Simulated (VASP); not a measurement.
# Na (P6_3/mmc) in VASP: relaxation of cell and atoms with LDA

Aim: the relaxation of cell and atoms of Na with LDA.

Program: VASP 6.6.1. These are calculated values, not measurements. Logs are shortened: lines on timing, memory, paths and dates and some standing lists are left out, and cuts for length are marked.

### 1 The cell of the first run

It takes space group P6_3/mmc (No. 194, hexagonal). Conventional cell: a = 3.767 Å, b = 3.767 Å, c = 6.154 Å, α = 90.00°, β = 90.00°, γ = 120.00°. Na (site symmetry -6m2) has 12 Na at 3.77 Å within 4.9 Å.

This isn't the form of Na at room conditions, which is bcc.

### 2 Relaxation of cell and atoms, LDA

The input, INCAR:

```
  PREC = Accurate
  ENCUT = 500
  EDIFF = 1E-7
  ISMEAR = 1
  SIGMA = 0.05
  LREAL = False
  LASPH = True
  NELM = 120
  ALGO = Normal
  ISIF = 3
  LWAVE = False
  LCHARG = False
  IBRION = 2
  NSW = 60
  EDIFFG = -0.02
  GGA_COMPAT = False
  NELMIN = 4
```

The input, KPOINTS:

```
Automatic mesh
0
Gamma
  8 8 4
```

The input, POSCAR:

```
Na
1.0
    3.7670000000      0.0000000000      0.0000000000
   -1.8835000000      3.2623176961      0.0000000000
    0.0000000000      0.0000000000      6.1540000000
Na
2
Direct
    0.3333333333      0.6666666667      0.2500000000
    0.6666666667      0.3333333333      0.7500000000
```

Potentials or basis: VASP PAW LDA potentials, release 64 (Na_pv).

The run is started by

```sh
$ cat potpaw_LDA.64/Na_pv/POTCAR > POTCAR
$ mpirun -np 1 vasp_std > vasp.out
```

OUTCAR:

```text
PREC = Accurate
   ENCUT = 500
   EDIFF = 1E-7
   ISMEAR = 1
   LREAL = False
   LASPH = True
   NELM = 120
   ISIF = 3
   IBRION = 2
   NSW = 60
   EDIFFG = -0.02
   NELMIN = 4

 ion  position               nearest neighbor table
   1  0.333  0.667  0.250-
   2  0.667  0.333  0.750-

  LATTYP: Found a hexagonal cell.
 ALAT       =     3.7670000000
 C/A-ratio  =     1.6336607380

  Lattice vectors:

 A1 = (   3.7670000000,   0.0000000000,   0.0000000000)
 A2 = (  -1.8835000000,   3.2623176961,   0.0000000000)
 A3 = (   0.0000000000,   0.0000000000,   6.1540000000)

Analysis of symmetry for initial positions (statically):
=====================================================================
 Subroutine PRICEL returns:
 Original cell was already a primitive cell.

 Routine SETGRP: Setting up the symmetry group for a
 hexagonal supercell.

 Subroutine GETGRP returns: Found 24 space group operations
 (whereof 12 operations were pure point group operations)
 out of a pool of 24 trial point group operations.

The static configuration has the point symmetry D_3d.
 The point group associated with its full space group is D_6h.

Analysis of symmetry for dynamics (positions and initial velocities):
=====================================================================
 Subroutine PRICEL returns:
 Original cell was already a primitive cell.

 Routine SETGRP: Setting up the symmetry group for a
 hexagonal supercell.

 Subroutine GETGRP returns: Found 24 space group operations
 (whereof 12 operations were pure point group operations)
 out of a pool of 24 trial point group operations.

The dynamic configuration has the point symmetry D_3d.
 The point group associated with its full space group is D_6h.

 Subroutine INISYM returns: Found 24 space group operations
 (whereof 12 operations are pure point group operations),
 and found     1 'primitive' translations

----------------------------------------------------------------------------------------

                                     Primitive cell

  volume of cell :      75.6274

  direct lattice vectors                    reciprocal lattice vectors
     3.767000000  0.000000000  0.000000000     0.265463233  0.153265269  0.000000000
    -1.883500000  3.262317696  0.000000000     0.000000000  0.306530538  0.000000000
     0.000000000  0.000000000  6.154000000     0.000000000  0.000000000  0.162495938

  length of vectors
     3.767000000  3.767000000  6.154000000     0.306530538  0.306530538  0.162495938

  position of ions in fractional coordinates (direct lattice)
     0.333333333  0.666666667  0.250000000
     0.666666667  0.333333333  0.750000000
[... 69 lines left out ...]
   ISTART =      0    job   : 0-new  1-cont  2-samecut
   ICHARG =      2    charge: 1-file 2-atom 10-const
   ISPIN  =      1    spin polarized calculation?
   LNONCOLLINEAR =      F non collinear calculations
   LSORBIT =      F    spin-orbit coupling
   LASPH  =      T    aspherical Exc in radial PAW
   ENCUT  =  500.0 eV  36.75 Ry    6.06 a.u.   6.87  6.87 11.22*2*pi/ulx,y,z
   NELM   =    120;   NELMIN=  4; NELMDL= -5     # of ELM steps
   EDIFF  = 0.1E-06   stopping-criterion for ELM
   LREAL  =      F    real-space projection
   EDIFFG = -.2E-01   stopping-criterion for IOM
   NSW    =     60    number of steps for IOM
   IBRION =      2    ionic relax: 0-MD 1-quasi-New 2-CG
   NFREE  =      1    steps in history (QN), initial steepest desc. (CG)
   ISIF   =      3    stress and relaxation
   ISYM   =      2    0-nonsym 1-usesym 2-fastsym
   POTIM  = 0.5000    time-step for ionic-motion
   TEBEG  =    0.0;   TEEND  =   0.0 temperature during run
   PSTRESS=    0.0 pullay stress
   NELECT =      14.0000    total number of electrons
   NUPDOWN=      -1.0000    fix difference up-down
   EMIN   =  10.00;   EMAX   =-10.00  energy-range for DOS
   EFERMI =   0.00;   METHOD = LEGACY
   ISMEAR =     1;   SIGMA  =   0.05  broadening in eV -4-tet -1-fermi 0-gaus
   EFERMI_NEDOS =   21; number of points for ismear=-14 and -15
   IALGO  =     38    algorithm
   IMIX   =      4    mixing-type and parameters
     AMIX     =   0.40;   BMIX     =  1.00
     AMIX_MAG =   1.60;   BMIX_MAG =  1.00
  volume/ion in A,a.u.               =      37.81       255.18
  Fermi-wavevector in a.u.,A,eV,Ry     =   0.933020  1.763153 11.844235  0.870527
  Thomas-Fermi vector in A             =   2.059678
   LORBIT       =      0    0 simple, 1 ext, 2 COOP (PROOUT), +10 PAW based schemes
   GGA     = CA    functional components
   LHFCALC =     F    Hartree Fock is set to
   AEXX    =    0.0000 exact exchange contribution
   IVDW    =     0    specifies the selected vdW correction
   LEPSILON=     F    determine dielectric tensor
   LRPA    =     F    only Hartree local field effects (RPA)
 conjugate gradient relaxation of ions
 non-spin polarized calculation
 Methfessel and Paxton  Order N= 1 SIGMA  =   0.05
  energy-cutoff  :      500.00
  volume of cell :       75.63
 maximum number of plane-waves:      1935
 NGX is ok and might be reduce to    28

--------------------------------------- Ionic step        1  -------------------------------------------

 number of electron      14.0000012 magnetization

 Free energy of the ion-electron system (eV)
  ---------------------------------------------------
  ext. energy  EPLUGINS =         0.00000000
  ---------------------------------------------------
  free energy    TOTEN  =        -2.87904385 eV

  energy without entropy =       -2.87712909  energy(sigma->0) =       -2.87840560

 E-fermi :  -0.0107     XC(G=0):  -6.6720

 val. band max:       -0.1403699868   @ k =   0.3750  -0.0000   0.5000
 cond. band min:      -0.0064536102   @ k =   0.2500  -0.0000   0.2500
 fundamental gap:      0.1339163766
 Fermi energy:        -0.0106695954

 k-point     1 :       0.0000    0.0000    0.0000
  band No.  band energies     occupation
      1     -24.8829      2.00000
      2     -24.8546      2.00000
      3     -24.8546      2.00000
      4     -24.8500      2.00000
      5     -24.8500      2.00000
      6     -24.8497      2.00000
      7      -3.1362      2.00000
      8       0.6835     -0.00000
      9       0.9969      0.00000
     10       9.9470      0.00000
     11       9.9499      0.00000
[... 429 lines left out ...]
--------------------------------------- Ionic step        4  -------------------------------------------

 number of electron      14.0000009 magnetization

 Free energy of the ion-electron system (eV)
  ---------------------------------------------------
  ext. energy  EPLUGINS =         0.00000000
  ---------------------------------------------------
  free energy    TOTEN  =        -2.90731747 eV

  energy without entropy =       -2.90541942  energy(sigma->0) =       -2.90668479

 E-fermi :   0.3468     XC(G=0):  -7.0285

 val. band max:        0.2068542703   @ k =   0.3750  -0.0000   0.5000
 cond. band min:       0.3473182212   @ k =   0.2500  -0.0000   0.2500
 fundamental gap:      0.1404639509
 Fermi energy:         0.3468141429

 k-point     1 :       0.0000    0.0000    0.0000
  band No.  band energies     occupation
      1     -24.4437      2.00000
      2     -24.3994      2.00000
      3     -24.3994      2.00000
      4     -24.3923      2.00000
      5     -24.3923      2.00000
      6     -24.3919      2.00000
      7      -3.0437      2.00000
      8       1.0495     -0.00000
      9       1.4794      0.00000
     10      11.0220      0.00000
     11      11.0220      0.00000
[... 351 lines left out ...]
  FREE ENERGIE OF THE ION-ELECTRON SYSTEM (eV)
  ---------------------------------------------------
  free  energy   TOTEN  =        -2.9073174690 eV

  energy  without entropy=       -2.9054194172  energy(sigma->0) =       -2.90668479

 reached required accuracy - stopping structural energy minimisation
```

OSZICAR:

```text
N       E                     dE             d eps       ncg     rms          rms(c)
DAV:   1     0.873395849668E+02    0.87340E+02   -0.76617E+03   660   0.117E+03
DAV:   2    -0.294687088888E-01   -0.87369E+02   -0.86897E+02   663   0.298E+02
DAV:   3    -0.284181988055E+01   -0.28124E+01   -0.28109E+01   753   0.663E+01
[... 30 lines left out ...]
DAV:   3    -0.290735743509E+01    0.61411E-03   -0.83371E-04   750   0.553E-01    0.138E-02
DAV:   4    -0.290731806927E+01    0.39366E-04   -0.47332E-05   747   0.153E-01    0.167E-03
DAV:   5    -0.290731757755E+01    0.49172E-06   -0.45118E-07   606   0.130E-02    0.566E-04
DAV:   6    -0.290731746838E+01    0.10916E-06   -0.10374E-07   345   0.686E-03    0.154E-04
DAV:   7    -0.290731746899E+01   -0.60868E-09   -0.47824E-09   330   0.101E-03
   4 F= -.29073175E+01 E0= -.29066848E+01  d E =-.282736E-01
```

CONTCAR:

```text
Na
   1.00000000000000
     3.6119471055215575    0.0000000000000000    0.0000000000000000
    -1.8059735527607788    3.1280379505459255   -0.0000000000000000
     0.0000000000000000   -0.0000000000000000    5.9084621676322815
  Na
     2
Direct
     0.3333333332999970    0.6666666667000030    0.2500000000000000
     0.6666666667000030    0.3333333332999970    0.7500000000000000

  0.00000000E+00  0.00000000E+00  0.00000000E+00
  0.00000000E+00  0.00000000E+00  0.00000000E+00
```

It took 44 s on 1 thread of Intel Xeon 8481C, shared host; peak memory 0.16 GiB.

Results:

```
Free energy                           : -2.9073 eV
Relaxed volume                        : 33.38 Å³/atom
Relaxed cell                          : a = 3.612 Å, b = 3.612 Å, c = 5.908 Å, α = 90.00°, β = 90.00°, γ = 120.00°
Space group after relaxing (to 0.1 Å) : P6_3/mmc (No. 194)
Energy gained by relaxing             : 14.1 meV/atom
Ionic steps                           : 4
Pressure after relaxing               : 0.0 GPa
Band gap on the k mesh                : zero (bands 7 and 8 overlap by 4.18 eV)
```

Step by step:
| step | energy change (eV) | largest force (eV/Å) | pressure (GPa) | volume (Å³) |
| --- | --- | --- | --- | --- |
| 1 | 0.0000 | 0.0000 | -0.93 | 75.63 |
| 2 | -0.0124 | 0.0000 | -0.74 | 73.24 |
| 3 | -0.0282 | 0.0000 | 0.05 | 66.38 |
| 4 | -0.0283 | 0.0000 | 0.00 | 66.76 |

Final structure:
```yaml
crystal:
  lattice:
    - [3.61195, 0.00000, 0.00000]
    - [-1.80597, 3.12804, 0.00000]
    - [0.00000, 0.00000, 5.90846]
  atoms:
    - { symbol: Na, position: [0.33333, 0.66667, 0.25000] }
    - { symbol: Na, position: [0.66667, 0.33333, 0.75000] }
```

The gap in the log of VASP goes by the Fermi energy; the results here count the filled bands.